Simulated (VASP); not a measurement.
Set up this calculation in VASP 6.6.1, as the native input.

- Task: single point
- Functional: PBEsol
- Potentials or basis: VASP PAW PBE potentials, release 64 (Ge_d, H)
- Cutoff: 520 eV
- k mesh: 1 × 1 × 6
- Occupations: gaussian, width 0.05 eV
- Spin: no spin polarisation
- Dipole correction: no
- Further INCAR settings: LREAL = Auto; ALGO = Normal; EDIFF = 1e-06; NBANDS = 80

The structure of Ge4H7 lies in POSCAR:

```
Ge4H7
1.0
   14.2000000000      0.0000000000      0.0000000000
    0.0000000000     15.8000000000      0.0000000000
    0.0000000000      0.0000000000      9.8307128693
Ge H
8 14
Direct
    0.5815887762      0.5000000000      0.1666666667
    0.4184112238      0.5000000000      0.7500000000
    0.4184112238      0.5000000000      0.5000000000
    0.5815887762      0.5000000000      0.4166666667
    0.5000000000      0.6270054343      0.8333333333
    0.5000000000      0.3729945657      0.0833333333
    0.5000000000      0.3729945657      0.8333333333
    0.5000000000      0.6270054343      0.0833333333
    0.6838370807      0.5000000000      0.1144493616
    0.3161629193      0.5000000000      0.8022173051
    0.3672870715      0.5795825781      0.4477826949
    0.3672870715      0.4204174219      0.4477826949
    0.6327129285      0.4204174219      0.4688839718
    0.6327129285      0.5795825781      0.4688839718
    0.4488758477      0.7065880124      0.7811160282
    0.6022483045      0.6270054343      0.7811160282
    0.5511241523      0.2934119876      0.1355506384
    0.3977516955      0.3729945657      0.1355506384
    0.4488758477      0.2934119876      0.7811160282
    0.6022483045      0.3729945657      0.7811160282
    0.5511241523      0.7065880124      0.1355506384
    0.3977516955      0.6270054343      0.1355506384
```

The input as run:

INCAR

```
ALGO     = Normal         # electronic algorithm
EDIFF    = 1E-6           # SCF threshold, eV
ENCUT    = 520            # plane-wave cutoff, eV
GGA      = PS             # functional
ISIF     = 2              # what is computed and relaxed
ISMEAR   = 0              # smearing method
LASPH    = T              # aspherical terms in the spheres
LCHARG   = F              # write CHGCAR
LREAL    = Auto         
LWAVE    = F              # write WAVECAR
NBANDS   = 80             # bands
NELM     = 100            # most SCF steps
PREC     = Accurate       # precision mode
SIGMA    = 0.05           # smearing width, eV
```

KPOINTS

```
k-points
0
Gamma
  1 1 6
```

Potentials or basis: VASP PAW PBE potentials, release 64 (Ge_d, H).

The run is started by

```bash
$ cat potpaw_PBE.64/Ge_d/POTCAR potpaw_PBE.64/H/POTCAR > POTCAR
$ mpirun -np 1 vasp_std > vasp.out
```

It gave:

```
Largest force          : 0.544 eV/Å
Band gap on the k mesh : 3.86 eV (least direct gap 4.11 eV)
```

Caveat: the PAW data sets were made with another functional, which shifts forces and pressure a little.

It took 39 min on 1 thread of Intel(R) Xeon(R) Processor (Emerald Rapids), on a shared host, peak memory 1.8 GiB.
